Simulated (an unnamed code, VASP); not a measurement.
## Two plane-wave programs on WS2

```
CELL_PARAMETERS angstrom
3.15320 0.00000 0.00000
-1.57660 2.73075 0.00000
0.00000 0.00000 12.07654
ATOMIC_POSITIONS crystal
W 0.33333 0.66667 0.25000
W 0.66667 0.33333 0.75000
S 0.33333 0.66667 0.62206
S 0.66667 0.33333 0.12206
S 0.33333 0.66667 0.87794
S 0.66667 0.33333 0.37794
```

Change from the starting cell: z stretched by -2 %, ions relaxed.

Alike in both runs: task relaxation of the atoms; functional PBE; k mesh 16 × 16 × 4; occupations fermi-dirac, width 0.02 eV; collinear spin.

|  | VASP | unnamed code |
| --- | --- | --- |
| version | VASP 6.6.1 | unnamed code |
| potentials or method | VASP PAW PBE potentials, release 64 (W_sv, S) | plane-wave PAW, scalar-relativistic |
| plane-wave cutoff (eV) | 520 | 420 |
| valence electrons in the cell | 52 | 52 |

VASP gave:

| Quantity | Value |
| --- | --- |
| gap on the k mesh at the Fermi level, each at its own relaxed structure (eV) | 0.89 |
| net moment per atom (μB) | 0.00 |

Q: Which values does the unnamed code return?

A: gap on the k mesh at the Fermi level, each at its own relaxed structure (eV): 0.87; net moment per atom (μB): 0.00.

The unnamed code's warnings: seeded moment not kept, stress scf threshold loose.

Spin-orbit coupling is off throughout.

Cost of the runs:

- unnamed code: 89 s of wall time on 1 thread of an Intel Xeon Platinum 8488C (Sapphire Rapids), started by `dft run input.yaml --threads 1 --pin off --max-ram 3072MiB --backend cpu --events-out ev --progress --plain --runs-dir out`.

Each time is that of a single run on a host shared with other jobs, which can slow it. The unnamed code's time covers its whole relaxation, of 4 steps. The unnamed code was a development build.
